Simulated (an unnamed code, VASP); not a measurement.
## Two plane-wave programs on TiO

POSCAR

```
TiO
1.0
    2.5770804742      0.0000000000      0.0000000000
   -1.2885402371      2.4797968425      0.0000000000
    0.0000000000      0.0000000000      5.5705398661
Ti O
2 2
Direct
    0.3333333333      0.6666666667      0.2500000000
    0.6666666667      0.3333333333      0.7500000000
    0.0000000000      0.0000000000      0.0000000000
    0.0000000000      0.0000000000      0.5000000000
```

File INCAR.step1:

```
PREC = Accurate
ENCUT = 520
ISMEAR = 0
SIGMA = 0.03
LREAL = False
LASPH = True
NELM = 150
LMAXMIX = 4
LDAU = True
LDAUTYPE = 2
LDAUL = 2 -1
LDAUU = 4 0
LDAUJ = 0 0
NBANDS = 26
GGA = PE
ALGO = Normal
EDIFF = 1E-4
LWAVE = True
LCHARG = False
```

The input INCAR.step2:

```
PREC = Accurate
ENCUT = 520
EDIFF = 1E-7
ISMEAR = 0
SIGMA = 0.03
LREAL = False
LASPH = True
NELM = 150
ALGO = Normal
ISIF = 2
LWAVE = False
LCHARG = False
LMAXMIX = 4
LDAU = True
LDAUTYPE = 2
LDAUL = 2 -1
LDAUU = 4 0
LDAUJ = 0 0
LDAUPRINT = 1
METAGGA = R2SCAN
LMIXTAU = True
NBANDS = 26
ISTART = 1
```

KPOINTS

```
regular mesh
0
Gamma
  12 12 6
```

Input for the unnamed code:

```yaml
crystal:
  lattice:
    - [2.5770804742, 0.0, 0.0]
    - [-1.2885402371, 2.4797968425, 0.0]
    - [0.0, 0.0, 5.5705398661]
  atoms:
    - { symbol: Ti, position: [0.3333333333, 0.6666666667, 0.25] }
    - { symbol: Ti, position: [0.6666666667, 0.3333333333, 0.75] }
    - { symbol: O, position: [0.0, 0.0, 0.0] }
    - { symbol: O, position: [0.0, 0.0, 0.5] }
basis:
  ecutwfc: 500
kpoints:
  mp_grid: { grid: [12, 12, 6] }
hamiltonian:
  xc: r2scan
  hubbard: { sites: [{ species: Ti, l: d, u_eff: 4.0 }] }
scf:
  occupations: { method: gaussian, width: 0.03 }
output:
  forces: true
  stress: true
  eigenvalues: true
```

Change from the starting cell: strain -0.1000 x Voigt [1, 0, 0, 0, 0, 0], atoms carried along.

Alike in both runs: task single point; functional r2SCAN; k mesh 12 × 12 × 6; occupations gaussian, width 0.03 eV; no spin polarisation; Hubbard terms Ti d U = 4.0 eV.

|  | VASP | unnamed code |
| --- | --- | --- |
| version | VASP 6.6.1 | unnamed code |
| potentials or method | VASP PAW PBE potentials, release 64 (Ti_sv, O) | scalar-relativistic, plane waves, PAW |
| plane-wave cutoff (eV) | 520 | 500 |
| valence electrons in the cell | 36 | 36 |

```tsv
	VASP	unnamed code	unnamed code less VASP
gap on the k mesh at the Fermi level (eV)	none	none	-
pressure (GPa)	40.3	30.8	-9.49
traceless stress, the component that is largest in VASP (GPa)	31.97	30.17	-1.797
rms of the force components (eV/Å)	0.134	0.098	-0.0358
```

VASP's potentials were made for PBE, not for r2SCAN. The programs project onto different local orbitals, so the same U acts differently, and such runs can settle in different states. Atom by atom the forces differ by 0.036 eV/Å (rms over components). A gap of «none» marks a metal or a gap that the smearing closes. The pressures are high and differ by over a tenth, so treat them with care. The unnamed code's warnings: filled band counts differ across k points.

Time and hardware:

|  | unnamed code | VASP |
| --- | --- | --- |
| wall time | 66 s | not given |
| run on | 1 thread | 1 core |
| processor | Intel Xeon at 2.5 GHz (Skylake/Cascade Lake) | Intel Xeon 6975P-C (Granite Rapids) |
| launch command | `dft run input.yaml --threads 1 --pin off --max-ram 2560MiB --backend cpu --events-out ev --progress --plain --runs-dir out` | `mpirun -np 1 vasp_std > vasp.out` |

Each time is that of a single run on a host shared with other jobs, which can slow it. A run may also have computed things that aren't shown. The unnamed code was a development build. These times show the scale of the cost.
